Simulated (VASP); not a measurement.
Here is a VASP 6.6.1 calculation.

Contents of INCAR:

```
SYSTEM = P2C2O
ALGO = Normal ; EDIFF = 1E-7
EDIFFG = -0.01 ; ENCUT = 600
GGA = PE ; IBRION = 2
ISIF = 3 ; ISMEAR = 0
IVDW = 12 ; LASPH = .TRUE.
LCHARG = .FALSE. ; LREAL = .FALSE.
LWAVE = .FALSE. ; NELM = 100
NSW = 100 ; PREC = Accurate
SIGMA = 0.02
```

File KPOINTS:

```
k-points
0
G
  10 6 4
  0 0 0
```

Contents of POSCAR:

```
P2C2O
1.0
    2.9215119254      0.0000000000      0.0000000000
    0.0800145753      4.8519565738      0.0000000000
    1.3416232732      0.6980282326      7.3405052166
P C O
4 4 2
Direct
    0.8851551472      0.3517280293      0.6269412924
    0.3194548607      0.8294463901      0.7710012041
    0.5582023500      0.2255545444      0.2762499712
    0.1521096346      0.7096146877      0.2019262023
    0.0108513442      0.3775950362      0.3712460539
    0.6000303178      0.8759616333      0.2788667879
    0.3622751082      0.1722192297      0.6840668058
    0.8509645708      0.6714662287      0.7083842320
    0.1923861066      0.8572397598      0.9875619085
    0.5685705601      0.4291744606      0.0937555419
```

Potentials or basis: VASP PAW PBE potentials, release 64 (P, C, O).

Launch:

```console
$ cat potpaw_PBE.64/P/POTCAR potpaw_PBE.64/C/POTCAR potpaw_PBE.64/O/POTCAR > POTCAR
$ mpirun -np 1 vasp_std > vasp.out
```

(1) What does it give for the space group after relaxing (to 0.1 Å)?

(2) Estimate the band gap on the k mesh.

## Answers

(1) P1 (No. 1).

(2) 1.06 eV (least direct gap 1.41 eV).

Run time: the PBE+D3(BJ) cell relaxation behind this (10 atoms in its input) took 39 min of wall time on one MPI rank of virtual AMD Turin. The host was shared with other jobs.
